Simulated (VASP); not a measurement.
# MgAl15N15 (a cell with a defect) in VASP: notebook

The runs below take MgAl15N15 (a cell with a defect) through single point, with PBE.

Everything below comes from runs of VASP 6.6.1. Logs are shortened: lines on timing, memory, paths and dates and some standing lists are left out, and cuts for length are marked.

## (1) The cell of the first run

The cell holds a defect, 31 atoms: a = 6.260 Å, b = 6.260 Å, c = 10.035 Å, α = 90.00°, β = 90.00°, γ = 120.00°.

## (2) Single point, PBE

The input, INCAR:

```
ALGO = Normal
EDIFF = 1E-6
ENCUT = 520
GGA = PE
GGA_COMPAT = F
ISIF = 2
ISMEAR = -1
LASPH = T
LCHARG = T
LELF = T
LREAL = Auto
LVHAR = T
LWAVE = F
NBANDS = 82
NELECT = 120.0
NELM = 120
PREC = Accurate
SIGMA = 0.01
```

The input, KPOINTS:

```
k-points
0
Gamma
  1 1 1
```

The input, POSCAR:

```
MgAl15N15
1.0
    6.2595139102      0.0000000601      0.0000000000
   -3.1297570100      5.4208980298      0.0000000000
    0.0000000000      0.0000000000     10.0348065900
Al Mg N
15 1 15
Direct
    0.3335922787      0.1709526923      0.1826011204
    0.3367818823      0.1679030759      0.7591820935
    0.1555600965      0.3353734827      0.9913161420
    0.3350584208      0.6607343483      0.2472505154
    0.1725893362      0.7887888073      0.5075987229
    0.3412803757      0.6637090123      0.7537332396
    0.1673221087      0.8243953893      0.9979412778
    0.8186418376      0.1661924793      0.2439558658
    0.7059624552      0.3706824085      0.5111355493
    0.8270771829      0.1624953427      0.7547072354
    0.6796718910      0.3487891273      0.9960837381
    0.8413495295      0.6779184316      0.2466836431
    0.6597559949      0.8328733060      0.5005173705
    0.8397827060      0.6810980853      0.7495004713
    0.6674394861      0.8351946850      1.0001674358
    0.1348915017      0.3056300362      0.5058753360
    0.1535590908      0.3276880221      0.1899047852
    0.3355229703      0.1679980134      0.9633238732
    0.1623481999      0.3233162758      0.7184362011
    0.3416621126      0.6468722039      0.4382363394
    0.1727198199      0.8330353802      0.1916702212
    0.3366412270      0.6669812743      0.9430136022
    0.1819607454      0.8404543319      0.6910927239
    0.7742384805      0.1533443461      0.4352690111
    0.6709391499      0.3497027808      0.1873898775
    0.8226051093      0.1658045745      0.9434616800
    0.6662498975      0.3436926896      0.6953171393
    0.8627236831      0.6973403789      0.4452095541
    0.6669514578      0.8332458442      0.1928117928
    0.8423227988      0.6773705978      0.9379620465
    0.6678075479      0.8367054716      0.6906810668
```

Potentials or basis: VASP PAW PBE potentials, release 64 (Al, Mg, N).

Launch:

```console
$ cat potpaw_PBE.64/Al/POTCAR potpaw_PBE.64/Mg/POTCAR potpaw_PBE.64/N/POTCAR > POTCAR
$ mpirun -np 1 vasp_gam > vasp.out
```

OUTCAR:

```text
EDIFF = 1E-6
   ENCUT = 520
   GGA = PE
   ISIF = 2
   ISMEAR = -1
   LASPH = T
   LREAL = Auto
   NELECT = 120.0
   NELM = 120
   PREC = Accurate

 ion  position               nearest neighbor table
   1  0.334  0.171  0.183-  17 1.83  25 1.83  21 1.83  18 2.20   7 2.64  11 2.65   3 2.67   8 3.11
                             4 3.13  12 3.15  12 3.24   4 3.26   8 3.27
   2  0.337  0.168  0.759-  19 1.84  27 1.90  23 1.90  18 2.05   3 3.00  11 3.02   7 3.03  14 3.08
                            10 3.09   6 3.09  16 3.14   6 3.17  10 3.17  14 3.18   9 3.20   5 3.26
   3  0.156  0.335  0.991-  22 1.86  26 1.87  18 1.90  17 1.99   1 2.67  10 2.97   6 2.98   2 3.00
                            11 3.02   7 3.03  15 3.10   4 3.12   8 3.12  15 3.17   7 3.24  11 3.24
   4  0.335  0.661  0.247-  29 1.88  17 1.90  21 1.90  20 1.92   5 3.05  15 3.07   7 3.08  13 3.09
                             8 3.10  12 3.12   3 3.12   1 3.13  12 3.15   8 3.17  16 3.23   1 3.26
   5  0.173  0.789  0.508-  20 1.83  28 1.84  23 1.87   9 2.78  16 2.91  13 2.92   6 2.94  14 3.05
                             4 3.05  12 3.19   2 3.26  13 3.36  16 3.36
   6  0.341  0.664  0.754-  19 1.88  31 1.88  22 1.90  23 1.93   5 2.94   3 2.98  15 3.04   7 3.05
                            14 3.07  13 3.07  10 3.08   2 3.09  16 3.16   2 3.17  10 3.18  14 3.20
   7  0.167  0.824  0.998-  22 1.86  30 1.86  18 1.89  21 1.94   1 2.64  11 3.02   3 3.03   2 3.03
                             6 3.05  12 3.06  14 3.06   4 3.08  15 3.10  15 3.16   3 3.24  11 3.25
   8  0.819  0.166  0.244-  29 1.88  25 1.89  17 1.90  24 1.94  15 3.04  11 3.04   4 3.10   1 3.11
                             3 3.12  12 3.13  12 3.13  16 3.14  13 3.15   4 3.17   9 3.20   1 3.27
   9  0.706  0.371  0.511-  24 1.79  27 1.86  28 1.89   5 2.78  16 2.91  14 2.93  10 3.04  13 3.05
                            12 3.14   2 3.20   8 3.20  13 3.23  16 3.39
  10  0.827  0.162  0.755-  19 1.85  31 1.88  26 1.89  27 1.95   3 2.97  16 3.00  11 3.03  15 3.04
                             9 3.04  14 3.05   6 3.08   2 3.09  13 3.11   2 3.17   6 3.18  14 3.21
  11  0.680  0.349  0.996-  26 1.85  30 1.87  18 1.90  25 1.92   1 2.65   7 3.02   2 3.02   3 3.02
                            10 3.03   8 3.04  14 3.06  12 3.08  15 3.08  15 3.18   3 3.24   7 3.25
  12  0.841  0.678  0.247-  29 1.87  25 1.88  21 1.88  28 2.00  15 3.06   7 3.06  11 3.08   4 3.12
                             8 3.13  13 3.13   8 3.13   9 3.14   4 3.15   1 3.15   5 3.19   1 3.24
  13  0.660  0.833  0.501-  20 1.84  24 1.88  31 1.91  28 1.93   5 2.92  16 2.97   9 3.05   6 3.07
                            14 3.08   4 3.09  10 3.11  12 3.13   8 3.15   9 3.23  16 3.29   5 3.36
  14  0.840  0.681  0.750-  31 1.87  30 1.89  27 1.91  23 1.95   9 2.93   5 3.05  10 3.05  11 3.06
                             7 3.06   6 3.07  15 3.08  13 3.08   2 3.08   2 3.18   6 3.20  10 3.21
  15  0.667  0.835  0.000-  26 1.88  22 1.88  30 1.91  29 1.93   8 3.04  10 3.04   6 3.04  12 3.06
                             4 3.07  14 3.08  11 3.08   3 3.10   7 3.10   7 3.16   3 3.17  11 3.18
  16  0.135  0.306  0.506-  20 1.98  24 2.09  19 2.14   9 2.91   5 2.91  13 2.97  10 3.00   8 3.14
                             2 3.14   6 3.16   4 3.23  13 3.29   5 3.36   9 3.39
  17  0.154  0.328  0.190-   1 1.83   8 1.90   4 1.90   3 1.99
  18  0.336  0.168  0.963-   7 1.89  11 1.90   3 1.90   2 2.05   1 2.20
  19  0.162  0.323  0.718-   2 1.84  10 1.85   6 1.88  16 2.14
  20  0.342  0.647  0.438-   5 1.83  13 1.84   4 1.92  16 1.98
  21  0.173  0.833  0.192-   1 1.83  12 1.88   4 1.90   7 1.94
  22  0.337  0.667  0.943-   7 1.86   3 1.86  15 1.88   6 1.90
[... 205 lines left out ...]
   GGA     = PE    functional components
   LHFCALC =     F    Hartree Fock is set to
   AEXX    =    0.0000 exact exchange contribution
   IVDW    =     0    specifies the selected vdW correction
   LEPSILON=     F    determine dielectric tensor
   LRPA    =     F    only Hartree local field effects (RPA)
 non-spin polarized calculation
  energy-cutoff  :      520.00
  volume of cell :      340.50
 maximum number of plane-waves:      4582
 NGX is ok and might be reduce to    48
   NGX = 23   NGY = 23   NGZ = 37

 number of electron     119.9999998 magnetization

 Free energy of the ion-electron system (eV)
  ---------------------------------------------------
  ext. energy  EPLUGINS =         0.00000000
  ---------------------------------------------------
  free energy    TOTEN  =      -227.59619978 eV

  energy without entropy =     -227.59619978  energy(sigma->0) =     -227.59619978

 E-fermi :   6.0253     XC(G=0): -10.5153

 val. band max:        5.7661864177   @ k =   0.0000   0.0000   0.0000
 cond. band min:       6.4313643016   @ k =   0.0000   0.0000   0.0000
 fundamental gap:      0.6651778839
 Fermi energy:         6.0252748353

 k-point     1 :       0.0000    0.0000    0.0000
  band No.  band energies     occupation
      1      -9.2418      2.00000
      2      -8.4910      2.00000
      3      -8.3058      2.00000
      4      -7.4714      2.00000
      5      -7.4147      2.00000
      6      -7.3367      2.00000
[... 64 lines left out ...]
     71      11.6681      0.00000
     72      11.7104      0.00000
 [bands above 72 left out]

------------------------ aborting loop because EDIFF is reached ----------------------------------------

  FORCE on cell =-STRESS in cart. coord.  units (eV):
  Direction    XX          YY          ZZ          XY          YZ          ZX
  --------------------------------------------------------------------------------------
  -------------------------------------------------------------------------------------
  Total        0.4490486      0.7039769    -30.8748079      1.6915212      0.8099568      0.8270629
  in kB        2.1129200      3.3124408   -145.2760391      7.9591590      3.8111109      3.8916005
  external PRESSURE =     -46.6168928 kB  Pullay stress =       0.0000000 kB

 VOLUME and BASIS-vectors are now :
 -----------------------------------------------------------------------------
  energy-cutoff  :      520.00
  volume of cell :      340.50
      direct lattice vectors                 reciprocal lattice vectors
     6.259513910  0.000000060  0.000000000     0.159756813  0.092235641  0.000000000
    -3.129757010  5.420898030  0.000000000    -0.000000002  0.184471279  0.000000000
     0.000000000  0.000000000 10.034806590     0.000000000  0.000000000  0.099653141

 POSITION                                       TOTAL-FORCE (eV/Angst)
 -----------------------------------------------------------------------------------
      1.55309      0.92672      1.83237        -0.000692     -0.002196      0.010444
      1.58260      0.91019      7.61825         0.008986      0.001766      0.001622
     -0.07591      1.81803      9.94767         0.004387      0.001146     -0.000291
      0.02936      3.58177      2.48111        -0.001982     -0.001804     -0.000452
     -1.38839      4.27594      5.09366         0.004942     -0.002996     -0.001175
      0.05900      3.59790      7.56357        -0.000027     -0.003955     -0.000276
[... 23 lines left out ...]
      3.15253      3.67196      9.41227        -0.001800      0.000594      0.005118
      1.56147      4.53570      6.93085        -0.002589      0.001102      0.006198
 -----------------------------------------------------------------------------------
    total drift:                                0.006434     -0.002406     -0.001477

  FREE ENERGIE OF THE ION-ELECTRON SYSTEM (eV)
  ---------------------------------------------------
  free  energy   TOTEN  =      -227.5961997824 eV

  energy  without entropy=     -227.5961997824  energy(sigma->0) =     -227.59619978
```

It took 87 s on 1 thread of Intel Xeon Platinum 8259CL at 2.50GHz (Skylake/Cascade Lake), shared host; peak memory 0.42 GiB.

Results:

```
Free energy   : -227.5962 eV
Largest force : 0.025 eV/Å
```

Forces in eV/Å, atoms in the order of the input:
```
Al  -0.001 -0.002  0.010
Al   0.009  0.002  0.002
Al   0.004  0.001  0.000
Al  -0.002 -0.002  0.000
Al   0.005 -0.003 -0.001
Al   0.000 -0.004  0.000
Al  -0.003 -0.003  0.000
Al   0.006 -0.003  0.005
Al  -0.010 -0.006 -0.008
Al  -0.003 -0.001 -0.001
Al  -0.003  0.001 -0.001
Al   0.002  0.003 -0.007
Al  -0.008 -0.001 -0.002
Al   0.001 -0.004 -0.002
Al   0.003 -0.002  0.004
Mg  -0.020  0.015 -0.004
N   -0.003  0.002  0.003
N   -0.004  0.003 -0.012
N   -0.002 -0.003 -0.011
N    0.008 -0.011 -0.002
N    0.001 -0.004 -0.001
N    0.000 -0.002  0.001
N    0.002  0.003  0.014
N    0.022  0.004  0.007
N    0.007  0.003  0.001
N    0.002  0.000  0.000
N    0.001 -0.002  0.013
N   -0.011  0.014 -0.011
N    0.001 -0.001 -0.007
N   -0.002  0.001  0.005
N   -0.003  0.001  0.006
```

Levels at points of the mesh, in eV from the Fermi level:
```csv
k point,band 56,band 57,band 58,band 59,band 60,band 61,band 62,band 63,band 64,band 65
"(0.00, 0.00, 0.00)",-0.70,-0.64,-0.44,-0.38,-0.26,0.41,3.49,4.29,4.78,4.86
```

Caveat: the k points lie up to 1.16 Å⁻¹ apart; the cell carries a net charge on a neutralising background, which shifts energy and pressure; the cell is charged against a uniform background, so pressure and absolute levels hang on convention.

[end of part 1 of 2]
